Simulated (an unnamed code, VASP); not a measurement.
Two plane-wave programs on In

```xyz
4
Lattice="3.4469 0.0000 0.0000 -1.7235 2.9851 0.0000 0.0000 0.0000 11.2343" Properties=species:S:1:pos:R:3 pbc="T T T"
In    0.0000    0.0000    0.0000
In    0.0000    1.9901    2.8086
In    0.0000    0.0000    5.6172
In    1.7235    0.9950    8.4258
```

Alike in both runs: task single point; functional PBE; k mesh 15 × 15 × 4; occupations gaussian, width 0.1 eV; no spin polarisation.

|  | VASP | unnamed code |
| --- | --- | --- |
| version | VASP 6.6.1 | unnamed code |
| potentials or method | VASP PAW PBE potentials, release 64 (In_d) | scalar-relativistic, plane waves, PAW |
| plane-wave cutoff (eV) | 520 | 420 |
| valence electrons in the cell | 52 | 52 |

```csv
,VASP,unnamed code,unnamed code less VASP
gap on the k mesh at the Fermi level (eV),none,none,-
pressure (GPa),-1.5,-1.5,+0.04
"traceless stress, the component that is largest in VASP (GPa)",0.16,0.16,+0.002
```

A gap of «none» marks a metal or a gap that the smearing closes.

How long it took:

|  | VASP | unnamed code |
| --- | --- | --- |
| wall time | not given | 24 s |
| run on | 1 core | 1 thread |
| processor | Intel Xeon Platinum 8559C (Emerald Rapids) | not recorded |
| launch command | `mpirun -np 1 vasp_std > vasp.out` | `dft run input.yaml --threads 1 --pin off --max-ram 1331MiB --backend cpu --events-out ev --progress --plain --runs-dir out` |

Each time is that of a single run on a host shared with other jobs, which can slow it. A time includes anything else that the run computed. The unnamed code was a development build.
